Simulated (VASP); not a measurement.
Here is a VASP 6.6.1 calculation.

File INCAR:

```
ALGO = Normal
EDIFF = 1E-6
ENCUT = 600
GGA = PE
GGA_COMPAT = False
ISIF = 2
ISMEAR = 0
LASPH = True
LCHARG = True
LELF = True
LREAL = False
LVHAR = True
LWAVE = False
NBANDS = 20
NELM = 120
PREC = Accurate
SIGMA = 0.2
```

The input KPOINTS:

```
k-points
0
Gamma
  5 5 5
```

File POSCAR:

```
B6N
1.0
    2.1446500605      1.2382142883      3.3246530895
   -2.1446500605      1.2382142883      3.3246530895
    0.0000000000     -2.4764285810      3.3246530879
B N
6 1
Direct
    0.4830796730     -0.1159348292      0.8844087522
    0.8844087522      0.4830796730     -0.1159348292
   -0.1159348292      0.8844087522      0.4830796730
    0.5169203270      1.1159348292      0.1155912478
    0.1155912478      0.5169203270      1.1159348292
    1.1159348292      0.1155912478      0.5169203270
    0.0000000000      0.0000000000      0.0000000000
```

Potentials or basis: VASP PAW PBE potentials, release 64 (B, N).

Run with:

```bash
$ cat potpaw_PBE.64/B/POTCAR potpaw_PBE.64/N/POTCAR > POTCAR
$ mpirun -np 1 vasp_std > vasp.out
```

**Question.** Predict the band gap on the k mesh.

**Answer.** Zero (an odd number of electrons rules out a gap without spin polarisation).

**Question.** What does it give for the pressure?

**Answer.** -0.4 GPa.

**Question.** Predict the largest force.

**Answer.** 0.030 eV/Å.

Forces on the atoms (eV/Å):
```
B    0.003  0.003  0.029
B   -0.004  0.001  0.029
B    0.001 -0.004  0.029
B   -0.003 -0.003 -0.029
B    0.004 -0.001 -0.029
B   -0.001  0.004 -0.029
N    0.000  0.000  0.000
```

Caveat: the k points lie up to 0.36 Å⁻¹ apart, too coarse for converged energies and pressures of a metal; an odd number of electrons without spin polarisation forces a metal; a magnetic or distorted state may lie lower.

Run time: the PBE single point behind this (7 atoms in its input) took 48 s (wall time) on one MPI rank of Intel Xeon (Emerald Rapids). The host was shared with other jobs, which can slow a run.
